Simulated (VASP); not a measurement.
**H22SO10: single point with PBE+D3(BJ)**

System: H22SO10.

```
O H S
1.0
     6.56767    0.00000    0.00000
     0.00000    6.62507    0.00000
     0.00000    0.00000    6.02291
O H S
10 22 1
Direct
  0.86747 0.66337 0.04418
  0.50421 0.63053 0.59330
  0.41519 0.04080 0.69598
  0.06546 0.18798 0.98411
  0.06939 0.80900 0.66848
  0.19558 0.20068 0.38139
  0.61692 0.89230 0.24149
  0.75278 0.37809 0.35926
  0.21385 0.76908 0.20487
  0.90591 0.38170 0.70669
  0.02279 0.66322 0.06274
  0.86913 0.54964 0.94199
  0.58077 0.73231 0.49904
  0.43359 0.55531 0.47039
  0.51687 0.07313 0.81638
  0.50886 0.03271 0.58228
  0.19596 0.27160 0.01919
  0.94745 0.24943 0.06259
  0.02273 0.84393 0.81848
  0.22197 0.82962 0.67889
  0.07152 0.23633 0.43265
  0.28094 0.22238 0.51998
  0.68353 0.02761 0.28533
  0.71484 0.82643 0.12650
  0.79261 0.37316 0.52553
  0.83766 0.48147 0.28438
  0.13845 0.83835 0.30633
  0.30988 0.86727 0.15371
  0.01589 0.28759 0.75367
  0.94414 0.51817 0.65425
  0.42144 0.43053 0.81426
  0.41456 0.47098 0.10990
  0.55635 0.39088 0.99117
```

| Property | Result |
| --- | --- |
| Program | VASP 6.6.1 |
| Task | single point |
| Functional | PBE |
| Dispersion | D3(BJ) |
| Potentials or basis | VASP PAW PBE potentials, release 64 (O, H, S) |
| Cutoff | 520 eV |
| k mesh | 1 × 1 × 1 |
| Occupations | fermi-dirac, width 0.02 eV |
| Spin | no spin polarisation |

| Property | Result |
| --- | --- |
| Pressure | 5.2 GPa |
| Largest force | 5.054 eV/Å |
| Band gap on the k mesh | 3.45 eV |
| Dispersion energy per atom | -0.051 eV |

Forces in eV/Å, atoms in the order of the input:
```
O    2.672 -0.444  0.024
O   -0.257  0.577 -1.985
O   -0.066  0.687  3.183
O    1.414  0.622  0.160
O    0.771 -0.227  0.312
O    5.037 -0.287  0.293
O    1.688  1.969 -0.108
O    0.207 -0.556 -1.075
O    1.554 -2.657 -2.419
O   -0.308  1.433  0.316
H   -0.758  1.344  0.823
H   -1.264 -0.314 -0.684
H   -0.672 -0.799  0.419
H    0.637  0.667  0.924
H   -1.325 -0.037  0.024
H    1.604 -0.589 -2.961
H   -1.834 -1.481  0.175
H    0.928 -0.307  0.043
H   -0.037  0.093 -0.506
H   -1.070 -0.123 -0.196
H   -4.374  1.046  1.006
H   -0.503 -0.731 -1.277
H   -0.852 -1.721 -0.912
H   -0.842  0.428  1.364
H   -0.423 -0.305 -1.386
H   -0.646 -0.128  0.337
H   -2.138  1.929  2.841
H    0.963  0.440 -0.293
H    0.132  0.046  0.762
H    0.963 -0.036  0.341
H    1.274 -0.286  0.722
H   -0.960  0.577  1.514
S   -1.515 -0.831 -1.782
```

Stress tensor (GPa, compression positive):
```
 4.39 -2.24 -1.65
-2.24  2.03  0.46
-1.65  0.46  9.25
```

Levels at points of the mesh, in eV from the valence-band top:
```tsv
k point	band 42	band 43	band 44	band 45	band 46	band 47
(0.00, 0.00, 0.00)	-1.03	-0.40	0.00	3.45	5.45	6.04
```

Wall time 64 s on 1 thread of Intel Xeon 8481C (shared host), peak memory 0.32 GiB.

Caveat: the k points lie up to 1.04 Å⁻¹ apart; the atoms stand as in a frame of molecular dynamics.
